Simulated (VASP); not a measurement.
# CdTe (Imm2) in VASP: a series of runs

CdTe is run at these levels: PBEsol; tasks: single point.

All numbers are computed with VASP 6.6.1; they aren't measurements. Logs are shortened: lines on timing, memory, paths and dates and some standing lists are left out, and cuts for length are marked.

### 1 The cell of the first run

The structure is orthorhombic, space group Imm2 (No. 44). The conventional cell has a = 4.512 Å, b = 4.512 Å, c = 6.381 Å, α = 90.00°, β = 90.00°, γ = 90.00°. Within 3.5 Å of Cd (site symmetry mm2) lie 4 Te at 2.67 to 2.86 Å. Within 3.5 Å of Te (site symmetry mm2) lie 4 Cd at 2.67 to 2.86 Å.

### 2 Single point, PBEsol (atoms displaced along a vibrational mode, the cell strained)

File INCAR:

```
SYSTEM = CdTe
  PREC = Accurate
  ENCUT = 500
  EDIFF = 1E-6
  ISMEAR = 0
  SIGMA = 0.05
  LREAL = .FALSE.
  LASPH = .TRUE.
  NELM = 120
  ALGO = Normal
  ISIF = 2
  LWAVE = .FALSE.
  LCHARG = .FALSE.
  GGA = PS
  NBANDS = 16
  GGA_COMPAT = .FALSE.
```

File KPOINTS:

```
Automatic mesh
0
G
  8 8 8
  0 0 0
```

File POSCAR:

```
CdTe
1.0
    0.0000000000      3.1906193747      3.1906193747
    3.1906193747      0.0000000000      3.1906193747
    3.1906193747      3.1906193747      0.0000000000
Cd Te
1 1
Direct
   -0.0135601258      0.0135601258     -0.0135601258
    0.7619463008      0.7380536992      0.7619463008
```

Potentials or basis: VASP PAW PBE potentials, release 64 (Cd, Te).

Started as:

```console
$ cat potpaw_PBE.64/Cd/POTCAR potpaw_PBE.64/Te/POTCAR > POTCAR
$ mpirun -np 1 vasp_std > vasp.out
```

OUTCAR:

```text
SYSTEM = CdTe
   PREC = Accurate
   ENCUT = 500
   EDIFF = 1E-6
   ISMEAR = 0
   LREAL = .FALSE.
   LASPH = .TRUE.
   NELM = 120
   ISIF = 2
   GGA = PS

 ion  position               nearest neighbor table
   1  0.986  0.014  0.986-   2 2.67   2 2.67   2 2.86   2 2.86
   2  0.762  0.738  0.762-   1 2.67   1 2.67   1 2.86   1 2.86

  LATTYP: Found a face centered cubic cell.
 ALAT       =     6.3812387494

  Lattice vectors:

 A1 = (   0.0000000000,   3.1906193747,   3.1906193747)
 A2 = (   3.1906193747,   0.0000000000,   3.1906193747)
 A3 = (   3.1906193747,   3.1906193747,   0.0000000000)

Analysis of symmetry for initial positions (statically):
=====================================================================
 Subroutine PRICEL returns:
 Original cell was already a primitive cell.

 Routine SETGRP: Setting up the symmetry group for a
 face centered cubic supercell.

 Subroutine GETGRP returns: Found  4 space group operations
 (whereof  4 operations were pure point group operations)
 out of a pool of 48 trial point group operations.

The static configuration has the point symmetry C_2v.

Analysis of symmetry for dynamics (positions and initial velocities):
=====================================================================
 Subroutine PRICEL returns:
 Original cell was already a primitive cell.

 Routine SETGRP: Setting up the symmetry group for a
 face centered cubic supercell.

 Subroutine GETGRP returns: Found  4 space group operations
 (whereof  4 operations were pure point group operations)
 out of a pool of 48 trial point group operations.

The dynamic configuration has the point symmetry C_2v.

 Subroutine INISYM returns: Found  4 space group operations
 (whereof  4 operations are pure point group operations),
 and found     1 'primitive' translations

----------------------------------------------------------------------------------------

                                     Primitive cell

  volume of cell :      64.9613

  direct lattice vectors                    reciprocal lattice vectors
     0.000000000  3.190619375  3.190619375    -0.156709385  0.156709385  0.156709385
     3.190619375  0.000000000  3.190619375     0.156709385 -0.156709385  0.156709385
     3.190619375  3.190619375  0.000000000     0.156709385  0.156709385 -0.156709385

  length of vectors
     4.512217192  4.512217192  4.512217192     0.271428617  0.271428617  0.271428617

  position of ions in fractional coordinates (direct lattice)
     0.986439874  0.013560126  0.986439874
     0.761946301  0.738053699  0.761946301

  ion indices of the primitive-cell ions
   primitive index   ion index
                 1           1
                 2           2

----------------------------------------------------------------------------------------

 KPOINTS: Automatic mesh

Automatic generation of k-mesh.
 Grid dimensions read from file:
 generate k-points for:    8    8    8

 Generating k-lattice:

  Cartesian coordinates                     Fractional coordinates (reciprocal lattice)
    -0.019588673  0.019588673  0.019588673     0.125000000  0.000000000  0.000000000
     0.019588673 -0.019588673  0.019588673     0.000000000  0.125000000  0.000000000
     0.019588673  0.019588673 -0.019588673     0.000000000  0.000000000  0.125000000

  Length of vectors
     0.033928577  0.033928577  0.033928577

  Shift w.r.t. Gamma in fractional coordinates (k-lattice)
     0.000000000  0.000000000  0.000000000

 Subroutine IBZKPT returns following result:
 ===========================================

 Found     95 irreducible k-points:

 Following reciprocal coordinates:
            Coordinates               Weight
  0.000000  0.000000  0.000000      1.000000
  0.125000  0.000000  0.000000      4.000000
  0.000000  0.125000  0.000000      4.000000
  0.250000  0.000000  0.000000      4.000000
  0.000000  0.250000  0.000000      4.000000
  0.375000  0.000000  0.000000      4.000000
[... 16 lines left out ...]
  0.500000  0.375000  0.500000      4.000000
 -0.375000  0.125000  0.000000      8.000000
 [... further k-points ...]
   k-points           NKPTS =     95   k-points in BZ     NKDIM =     95   number of bands    NBANDS=     16
   number of dos      NEDOS =    301   number of ions     NIONS =      2
   total plane-waves  NPLWV =  46656
   dimension x,y,z NGX =    36 NGY =   36 NGZ =   36
   dimension x,y,z NGXF=    72 NGYF=   72 NGZF=   72
   ions per type =               1   1
   NGX,Y,Z   is equivalent  to a cutoff of  13.26, 13.26, 13.26 a.u.
   NGXF,Y,Z  is equivalent  to a cutoff of  26.53, 26.53, 26.53 a.u.
 SYSTEM =  CdTe
   PREC   = accura    normal or accurate (medium, high low for compatibility)
   ISTART =      0    job   : 0-new  1-cont  2-samecut
   ICHARG =      2    charge: 1-file 2-atom 10-const
   ISPIN  =      1    spin polarized calculation?
   LNONCOLLINEAR =      F non collinear calculations
   LSORBIT =      F    spin-orbit coupling
   LASPH  =      T    aspherical Exc in radial PAW
   ENCUT  =  500.0 eV  36.75 Ry    6.06 a.u.   8.23  8.23  8.23*2*pi/ulx,y,z
   NELM   =    120;   NELMIN=  2; NELMDL= -5     # of ELM steps
   EDIFF  = 0.1E-05   stopping-criterion for ELM
   LREAL  =      F    real-space projection
   EDIFFG = 0.1E-04   stopping-criterion for IOM
   NSW    =      0    number of steps for IOM
   IBRION =     -1    ionic relax: 0-MD 1-quasi-New 2-CG
   NFREE  =      0    steps in history (QN), initial steepest desc. (CG)
   ISIF   =      2    stress and relaxation
   ISYM   =      2    0-nonsym 1-usesym 2-fastsym
   POTIM  = 0.5000    time-step for ionic-motion
   TEBEG  =    0.0;   TEEND  =   0.0 temperature during run
   PSTRESS=    0.0 pullay stress
   NELECT =      18.0000    total number of electrons
   NUPDOWN=      -1.0000    fix difference up-down
   EMIN   =  10.00;   EMAX   =-10.00  energy-range for DOS
   EFERMI =   0.00;   METHOD = LEGACY
   ISMEAR =     0;   SIGMA  =   0.05  broadening in eV -4-tet -1-fermi 0-gaus
   EFERMI_NEDOS =   21; number of points for ismear=-14 and -15
   IALGO  =     38    algorithm
   IMIX   =      4    mixing-type and parameters
     AMIX     =   0.40;   BMIX     =  1.00
     AMIX_MAG =   1.60;   BMIX_MAG =  1.00
  volume/ion in A,a.u.               =      32.48       219.19
  Fermi-wavevector in a.u.,A,eV,Ry     =   1.067286  2.016877 15.498378  1.139099
  Thomas-Fermi vector in A             =   2.202897
   LORBIT       =      0    0 simple, 1 ext, 2 COOP (PROOUT), +10 PAW based schemes
   GGA     = PS    functional components
   LHFCALC =     F    Hartree Fock is set to
   AEXX    =    0.0000 exact exchange contribution
   IVDW    =     0    specifies the selected vdW correction
   LEPSILON=     F    determine dielectric tensor
   LRPA    =     F    only Hartree local field effects (RPA)
 non-spin polarized calculation
 Gauss-broadening in eV      SIGMA  =   0.05
  energy-cutoff  :      500.00
  volume of cell :       64.96
 maximum number of plane-waves:      1676
 NGX is ok and might be reduce to    36
   NGX = 17   NGY = 17   NGZ = 17

 number of electron      17.9999999 magnetization

 Free energy of the ion-electron system (eV)
  ---------------------------------------------------
  ext. energy  EPLUGINS =         0.00000000
  ---------------------------------------------------
  free energy    TOTEN  =        -5.39202788 eV

  energy without entropy =       -5.39202788  energy(sigma->0) =       -5.39202788

 E-fermi :   2.9917     XC(G=0):  -8.9891

 val. band max:        2.7399232131   @ k =   0.0000   0.0000   0.0000
 cond. band min:       3.4701677361   @ k =   0.0000   0.0000   0.0000
 fundamental gap:      0.7302445231
 Fermi energy:         2.9917209838

 k-point     1 :       0.0000    0.0000    0.0000
  band No.  band energies     occupation
      1      -8.8803      2.00000
      2      -5.9011      2.00000
      3      -5.8095      2.00000
      4      -5.7337      2.00000
      5      -5.5191      2.00000
      6      -5.5026      2.00000
[... 8 lines left out ...]
     15      11.9889      0.00000
     16      12.0791      0.00000

 k-point     2 :       0.1250    0.0000    0.0000
  band No.  band energies     occupation
      1      -8.8179      2.00000
      2      -5.8882      2.00000
      3      -5.7964      2.00000
      4      -5.6947      2.00000
      5      -5.5199      2.00000
      6      -5.5000      2.00000
[... 8 lines left out ...]
     15      11.2850      0.00000
     16      11.3115      0.00000

 k-point     3 :       0.0000    0.1250    0.0000
  band No.  band energies     occupation
      1      -8.8107      2.00000
      2      -5.8748      2.00000
      3      -5.7709      2.00000
      4      -5.7219      2.00000
      5      -5.5205      2.00000
      6      -5.5059      2.00000
[... 8 lines left out ...]
     15      11.2210      0.00000
     16      11.2372      0.00000

 k-point     4 :       0.2500    0.0000    0.0000
  band No.  band energies     occupation
      1      -8.6660      2.00000
      2      -5.8587      2.00000
      3      -5.7768      2.00000
      4      -5.5536      2.00000
      5      -5.5198      2.00000
      6      -5.4819      2.00000
[... 8 lines left out ...]
     15      11.0729      0.00000
     16      11.1743      0.00000
[... 324 lines left out ...]
 k-point    22 :       0.1250    0.0000    0.5000
  band No.  band energies     occupation
      1      -8.4314      2.00000
      2      -5.8062      2.00000
      3      -5.7469      2.00000
      4      -5.5100      2.00000
      5      -5.4932      2.00000
      6      -5.0868      2.00000
[... 8 lines left out ...]
     15      12.7178      0.00000
     16      12.9852      0.00000

 k-point    23 :       0.5000    0.3750    0.5000
  band No.  band energies     occupation
      1      -8.3876      2.00000
      2      -5.7381      2.00000
      3      -5.6598      2.00000
      4      -5.5396      2.00000
      5      -5.4987      2.00000
      6      -5.1204      2.00000
[... 8 lines left out ...]
     15      12.3002      0.00000
     16      13.1915      0.00000

 k-point    24 :      -0.3750    0.1250    0.0000
  band No.  band energies     occupation
      1      -8.4466      2.00000
      2      -5.8098      2.00000
      3      -5.7412      2.00000
      4      -5.5227      2.00000
      5      -5.4881      2.00000
      6      -5.1471      2.00000
[... 8 lines left out ...]
     15      11.6998      0.00000
     16      13.0454      0.00000

 [... further k-points ...]
[... 5 lines left out ...]
  --------------------------------------------------------------------------------------
  -------------------------------------------------------------------------------------
  Total        1.3067742      1.0671083      1.3067742      0.0000000      0.0000000      1.2703370
  in kB       32.2296900     26.3186799     32.2296900      0.0000000      0.0000000     31.3310204
  external PRESSURE =      30.2593533 kB  Pullay stress =       0.0000000 kB

 VOLUME and BASIS-vectors are now :
 -----------------------------------------------------------------------------
  energy-cutoff  :      500.00
  volume of cell :       64.96
      direct lattice vectors                 reciprocal lattice vectors
     0.000000000  3.190619375  3.190619375    -0.156709385  0.156709385  0.156709385
     3.190619375  0.000000000  3.190619375     0.156709385 -0.156709385  0.156709385
     3.190619375  3.190619375  0.000000000     0.156709385  0.156709385 -0.156709385

 POSITION                                       TOTAL-FORCE (eV/Angst)
 -----------------------------------------------------------------------------------
      3.19062      6.29471      3.19062         0.000000      0.857470      0.000000
      4.78593      4.86216      4.78593        -0.000000     -0.857470     -0.000000
 -----------------------------------------------------------------------------------
    total drift:                               -0.000000      0.000090     -0.000000

  FREE ENERGIE OF THE ION-ELECTRON SYSTEM (eV)
  ---------------------------------------------------
  free  energy   TOTEN  =        -5.3920278794 eV

  energy  without entropy=       -5.3920278794  energy(sigma->0) =       -5.39202788
```

It took 37 s on 1 thread of Intel Xeon 6975P-C (Granite Rapids), shared host; peak memory 0.26 GiB.

Results:

| Quantity | Value |
| --- | --- |
| Free energy | -5.3920 eV |
| Pressure | 3.0 GPa |
| Largest force | 0.857 eV/Å |
| Band gap on the k mesh | 0.73 eV |

Forces on the atoms (eV/Å):
```
Cd   0.000  0.857  0.000
Te   0.000 -0.857  0.000
```

Caveat: the cell differs from its parent crystal (atoms displaced along a vibrational mode, the cell strained); the cell stands under pressure; the PAW data sets were made with another functional, which shifts forces and pressure a little; spin-orbit coupling is left out, which moves the levels of the heavy elements.

### 3 Single point, PBEsol (atoms displaced along a vibrational mode, the cell strained)

File INCAR:

```
SYSTEM = CdTe
PREC = Accurate
ENCUT = 500
EDIFF = 1E-6
ISMEAR = 0
SIGMA = 0.05
LREAL = .False.
LASPH = .True.
NELM = 120
ALGO = Normal
ISIF = 2
LWAVE = .False.
LCHARG = .False.
GGA = PS
NBANDS = 16
GGA_COMPAT = .False.
```

File KPOINTS:

```
Automatic mesh
0
Gamma
  8 8 8
  0 0 0
```

File POSCAR:

```
CdTe
1.0
    0.0000000000      3.1906193747      3.1906193747
    3.1906193747      0.0000000000      3.1906193747
    3.1906193747      3.1906193747      0.0000000000
Cd Te
1 1
Direct
   -0.0108481006      0.0108481006     -0.0108481006
    0.7595570406      0.7404429594      0.7595570406
```

Potentials or basis: VASP PAW PBE potentials, release 64 (Cd, Te).

Started as:

```console
$ cat potpaw_PBE.64/Cd/POTCAR potpaw_PBE.64/Te/POTCAR > POTCAR
$ mpirun -np 1 vasp_std > vasp.out
```

Wall time 36 s (1 thread of Intel Xeon 6975P-C (Granite Rapids), shared host); peak memory 0.26 GiB.

It converged, with:

- Free energy: -5.4172 eV
- Pressure: 2.9 GPa
- Largest force: 0.689 eV/Å
- Band gap on the k mesh: 0.74 eV

Forces on the atoms (eV/Å):
```
Cd   0.000  0.689  0.000
Te   0.000 -0.689  0.000
```

Stress tensor (GPa, compression positive):
```
2.98 0.00 2.50
0.00 2.60 0.00
2.50 0.00 2.98
```

Levels at points of the mesh, in eV from the valence-band top:
| k point | band 7 | band 8 | band 9 | band 10 | band 11 | band 12 |
| --- | --- | --- | --- | --- | --- | --- |
| (0.00, 0.00, 0.00) | -0.21 | -0.07 | 0.00 | 0.74 | 4.37 | 4.42 |
| (0.50, 0.00, 0.00) | -4.68 | -1.06 | -0.76 | 1.59 | 4.73 | 5.21 |
| (0.00, 0.50, 0.00) | -4.98 | -1.10 | -0.82 | 1.81 | 4.85 | 5.33 |
| (0.50, 0.50, 0.00) | -4.68 | -2.13 | -2.11 | 2.28 | 2.49 | 8.89 |
| (0.50, 0.00, 0.50) | -4.64 | -2.19 | -2.08 | 2.16 | 2.63 | 8.89 |

Caveat: the cell differs from its parent crystal (atoms displaced along a vibrational mode, the cell strained); the PAW data sets were made with another functional, which shifts forces and pressure a little; spin-orbit coupling is left out, which moves the levels of the heavy elements.
